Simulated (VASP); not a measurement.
# Al2Cu (I4/mmm) in VASP: further runs, part 2 of 2

VASP 6.6.1.

### Step 3. Single point, PBE (strain +0.1000 x Voigt [0, 0, 1, 0, 0, 0])

File INCAR:

```
SYSTEM = Al2Cu
ALGO = Fast ; EDIFF = 1E-6
ENCUT = 520 ; GGA = PE
ISIF = 2 ; ISMEAR = 0
LASPH = .TRUE. ; LCHARG = .FALSE.
LREAL = .FALSE. ; LWAVE = .FALSE.
NBANDS = 16 ; NELM = 100
PREC = Accurate ; SIGMA = 0.15
```

File KPOINTS:

```
k-points
0
G
  16 16 16
  0 0 0
```

File POSCAR:

```
Al2Cu
1.0
   -2.0446280232      2.0446280232      3.1803544554
    2.0446280232     -2.0446280232      3.1803544554
    2.0446280232      2.0446280232     -3.1803544554
Al Cu
2 1
Direct
    0.7500000000      0.2500000000      0.5000000000
    0.2500000000      0.7500000000      0.5000000000
    0.5000000000      0.5000000000      0.0000000000
```

Potentials or basis: VASP PAW PBE potentials, release 64 (Al, Cu).

On the command line:

```sh
> cat potpaw_PBE.64/Al/POTCAR potpaw_PBE.64/Cu/POTCAR > POTCAR
> mpirun -np 1 vasp_std > vasp.out
```

OUTCAR:

```text
SYSTEM = Al2Cu
   EDIFF = 1E-6
   ENCUT = 520
   GGA = PE
   ISIF = 2
   ISMEAR = 0
   LASPH = .TRUE.
   LREAL = .FALSE.
   NELM = 100
   PREC = Accurate

 ion  position               nearest neighbor table
   1  0.750  0.250  0.500-   3 2.59   3 2.59   3 2.59   3 2.59   2 2.89   2 2.89   2 2.89   2 2.89
                             2 3.18   2 3.18
   2  0.250  0.750  0.500-   3 2.59   3 2.59   3 2.59   3 2.59   1 2.89   1 2.89   1 2.89   1 2.89
                             1 3.18   1 3.18
[... 657 lines left out ...]
  Direction    XX          YY          ZZ          XY          YZ          ZX
  --------------------------------------------------------------------------------------
  -------------------------------------------------------------------------------------
  Total       -1.6366340     -1.6366340     -3.4646542      0.0000000      0.0000000      0.0000000
  in kB      -49.3058010    -49.3058010   -104.3773682      0.0000000      0.0000000      0.0000000
  external PRESSURE =     -67.6629900 kB  Pullay stress =       0.0000000 kB

 VOLUME and BASIS-vectors are now :
 -----------------------------------------------------------------------------
  energy-cutoff  :      520.00
  volume of cell :       53.18
      direct lattice vectors                 reciprocal lattice vectors
    -2.044628023  2.044628023  3.180354455     0.000000000  0.244543259  0.157215181
     2.044628023 -2.044628023  3.180354455     0.244543259  0.000000000  0.157215181
     2.044628023  2.044628023 -3.180354455     0.244543259  0.244543259  0.000000000

 POSITION                                       TOTAL-FORCE (eV/Angst)
 -----------------------------------------------------------------------------------
     -0.00000      2.04463      1.59018        -0.000000      0.000000     -0.000000
      2.04463     -0.00000      1.59018         0.000000      0.000000     -0.000000
      0.00000      0.00000      3.18035        -0.000000     -0.000000      0.000000
 -----------------------------------------------------------------------------------
    total drift:                               -0.000000      0.000000     -0.000000

  FREE ENERGIE OF THE ION-ELECTRON SYSTEM (eV)
  ---------------------------------------------------
  free  energy   TOTEN  =       -11.5770006234 eV

  energy  without entropy=      -11.5651737713  energy(sigma->0) =      -11.57108720
```

OSZICAR:

```text
N       E                     dE             d eps       ncg     rms          rms(c)
DAV:   1     0.599271576281E+02    0.59927E+02   -0.66951E+03 11200   0.108E+03
DAV:   2    -0.112157690545E+02   -0.71143E+02   -0.62735E+02 11784   0.191E+02
DAV:   3    -0.136517314497E+02   -0.24360E+01   -0.23804E+01 15536   0.408E+01
DAV:   4    -0.137053912295E+02   -0.53660E-01   -0.53638E-01 13360   0.514E+00
DAV:   5    -0.137080915625E+02   -0.27003E-02   -0.27003E-02 17552   0.128E+00    0.147E+01
RMM:   6    -0.164341218516E+02   -0.27260E+01   -0.39554E+01 14019   0.940E+01    0.133E+01
RMM:   7    -0.117287418459E+02    0.47054E+01   -0.11761E+01 12520   0.545E+01    0.207E+00
RMM:   8    -0.115998025983E+02    0.12894E+00   -0.70450E-01 11891   0.129E+01    0.769E-01
RMM:   9    -0.115763578802E+02    0.23445E-01   -0.14230E-01 12068   0.227E+00    0.249E-01
RMM:  10    -0.115796113819E+02   -0.32535E-02   -0.16908E-02 14604   0.100E+00    0.327E-01
RMM:  11    -0.115777405794E+02    0.18708E-02   -0.68202E-03 13844   0.954E-01    0.166E-01
RMM:  12    -0.115773320306E+02    0.40855E-03   -0.11784E-03 14560   0.281E-01    0.133E-01
RMM:  13    -0.115769825276E+02    0.34950E-03   -0.58615E-04 14110   0.299E-01    0.415E-03
RMM:  14    -0.115770003234E+02   -0.17796E-04   -0.13218E-04 15777   0.895E-02    0.156E-02
RMM:  15    -0.115770026001E+02   -0.22767E-05   -0.19649E-05 15544   0.357E-02    0.169E-02
RMM:  16    -0.115770002648E+02    0.23353E-05   -0.12273E-05 13539   0.509E-02    0.130E-02
RMM:  17    -0.115770006234E+02   -0.35858E-06   -0.17634E-06  8950   0.120E-02
   1 F= -.11577001E+02 E0= -.11571087E+02  d E =-.118269E-01
```

It took 2.5 min on 1 thread of Intel Xeon 6975P-C (Granite Rapids), shared host; peak memory 0.4 GiB.

Results:

```yaml
Free_energy: -11.5770 eV
Pressure: -6.8 GPa
Band_gap_on_the_k_mesh: zero (an odd number of electrons rules out a gap without spin polarisation)
```

Levels at points of the mesh, in eV from the Fermi level:
```tsv
k point	band 5	band 6	band 7	band 8	band 9	band 10	band 11	band 12	band 13	band 14
(0.00, 0.00, 0.00)	-3.66	-3.53	2.29	2.29	2.37	3.18	3.19	3.19	3.28	4.90
(0.50, 0.00, 0.00)	-3.64	-3.54	-3.48	0.21	1.04	1.99	2.94	3.65	4.15	8.77
(0.50, 0.50, 0.00)	-3.57	-3.51	-3.27	-2.25	-1.59	-0.37	1.47	8.14	8.47	8.98
(0.50, 0.50, 0.50)	-3.69	-3.53	-3.44	-1.39	-1.39	0.63	1.97	8.70	9.94	9.94
```

Caveat: the cell differs from its parent crystal (strain +0.1000 x Voigt [0, 0, 1, 0, 0, 0]); the stress differs along the axes, from -10 to -5 GPa.
